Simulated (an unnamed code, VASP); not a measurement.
Two plane-wave programs on Hf5S3

```
Hf S
1.0
     3.43784    0.00000    0.00000
     0.00000    3.43784    0.00000
     0.00000    0.00000   13.61335
Hf S
5 3
Direct
  0.00000 0.00000 0.87323
  0.00000 0.00000 0.12677
  0.00000 0.00000 0.37484
  0.00000 0.00000 0.62516
  0.50000 0.50000 0.00000
  0.50000 0.50000 0.24994
  0.50000 0.50000 0.50000
  0.50000 0.50000 0.75006
```

Change from the starting cell: species swapped into the Zn5Pd3 type (P4/mmm, No. 123).

Alike in both runs: task relaxation of cell and atoms; functional PBE; k mesh 5 × 5 × 2; occupations gaussian, width 0.2 eV; no spin polarisation.

|  | VASP | unnamed code |
| --- | --- | --- |
| version | VASP 6.6.1 | unnamed code |
| potentials or method | VASP PAW PBE potentials, release 64 (Hf_pv, S) | scalar-relativistic, plane waves, PAW |
| plane-wave cutoff (eV) | 600 | 420 |
| valence electrons in the cell | 68 | 148 |

The unnamed code gave:

```
gap on the k mesh at the Fermi level, each at its own relaxed structure (eV)  : none
relaxed volume (Å³/atom)                                                      : 18.16
relaxed length of the cell vector where the two differ most in proportion (Å) : 14.233
```

**Question.** Which values does VASP return?

**Answer.** gap on the k mesh at the Fermi level, each at its own relaxed structure (eV): none; relaxed volume (Å³/atom): 18.03; relaxed length of the cell vector where the two differ most in proportion (Å): 14.187.

A gap of «none» marks a metal or a gap that the smearing closes. VASP's potentials hold 68 valence electrons a cell and the unnamed code's 148, so a difference there can come from the potentials and not from the codes.

The k mesh is coarse, so the values compare programs but aren't converged. Spin-orbit coupling is off throughout.

How long it took:

- unnamed code: 170 s of wall time on 1 thread of an Intel Xeon at 2.5 GHz (Skylake/Cascade Lake), started by `dft run input.yaml --threads 1 --pin off --max-ram 2560MiB --backend cpu --events-out ev --progress --plain --runs-dir out`.

Each time is that of a single run on a host shared with other jobs, which can slow it. The unnamed code's time covers its whole relaxation, of 7 steps. The unnamed code was a development build.
